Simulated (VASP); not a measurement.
Input of a VASP 6.6.1 run:

Contents of POSCAR:

```
Ti
1.0
    2.9357319231      0.0000000000      0.0000000000
   -1.4678659615      2.5424184241      0.0000000000
    0.0000000000      0.0000000000      4.6408561500
Ti
2
Direct
    0.3333333300      0.6666666700      0.2500000000
    0.6666666700      0.3333333300      0.7500000000
```

The input INCAR.step1:

```
PREC = Accurate
ENCUT = 550
ISMEAR = 0
SIGMA = 0.1
LREAL = False
LASPH = True
NELM = 120
NBANDS = 19
GGA = PE
ALGO = Normal
EDIFF = 1E-5
LWAVE = True
LCHARG = False
GGA_COMPAT = False
```

Contents of INCAR.step2:

```
PREC = Accurate
ENCUT = 550
EDIFF = 1E-6
ISMEAR = 0
SIGMA = 0.1
LREAL = False
LASPH = True
NELM = 120
ALGO = Normal
ISIF = 2
LWAVE = False
LCHARG = False
METAGGA = R2SCAN
LMIXTAU = True
NBANDS = 19
ISTART = 1
GGA_COMPAT = False
```

The input KPOINTS:

```
regular mesh
0
Gamma
  9 9 4
```

Potentials or basis: VASP PAW PBE potentials, release 64 (Ti_sv).

Run with:

```sh
$ cat potpaw_PBE.64/Ti_sv/POTCAR > POTCAR
$ cp INCAR.step1 INCAR
$ mpirun -np 1 vasp_std > vasp.out
$ cp INCAR.step2 INCAR
$ mpirun -np 1 vasp_std > vasp.out
```

What does it give for the pressure?

0.1 GPa.

What does it give for the band gap on the k mesh?

Zero (bands 12 and 13 overlap by 1.21 eV).

Stress tensor (GPa, compression positive):
```
 0.47  0.00  0.00
 0.00  0.47  0.00
 0.00  0.00 -0.71
```

Caveat: the PAW data sets were made with another functional, which shifts forces and pressure a little.

The r2SCAN single point behind this (2 atoms in its input) took 73 s on one MPI rank of Intel Xeon 8481C. The host was shared with other jobs.
